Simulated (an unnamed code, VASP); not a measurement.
Two plane-wave programs on Yb

```xyz
1
Lattice="-0.1436 2.6118 2.6118 2.4681 0.0000 2.4681 2.6118 2.6118 -0.1436" Properties=species:S:1:pos:R:3 pbc="T T T"
Yb    0.0000    0.0000    0.0000
```

Change from the starting cell: engineering shear strain xz -0.1100, normal strain along z +0.0000.

Alike in both runs: task single point; functional PBE; k mesh 14 × 14 × 14; occupations gaussian, width 0.15 eV; no spin polarisation.

|  | VASP | unnamed code |
| --- | --- | --- |
| version | VASP 6.6.1 | unnamed code |
| potentials or method | VASP PAW PBE potentials, release 64 (Yb) | scalar-relativistic, plane waves, PAW |
| plane-wave cutoff (eV) | 520 | 420 |
| valence electrons in the cell | 24 | 24 |

|  | VASP | unnamed code | unnamed code less VASP |
| --- | --- | --- | --- |
| gap on the k mesh at the Fermi level (eV) | none | none | - |
| pressure (GPa) | 0.5 | 0.2 | -0.27 |
| traceless stress, the component that is largest in VASP (GPa) | 2.52 | 2.53 | +0.018 |

A gap of «none» marks a metal or a gap that the smearing closes.

Spin-orbit coupling is off throughout.

Run times:

|  | VASP | unnamed code |
| --- | --- | --- |
| wall time | not given | 11 s |
| run on | 1 core | 2 threads |
| processor | Intel Xeon 8259CL | Arm Neoverse V1 |
| launch command | `mpirun -np 1 vasp_std > vasp.out` | `dft run input.yaml --threads 2 --pin off --max-ram 5120MiB --backend cpu --events-out ev --progress --plain --runs-dir out` |

Each run was timed once on a shared host, so it is rough. A run may also have computed things that aren't shown. The unnamed code was a development build.
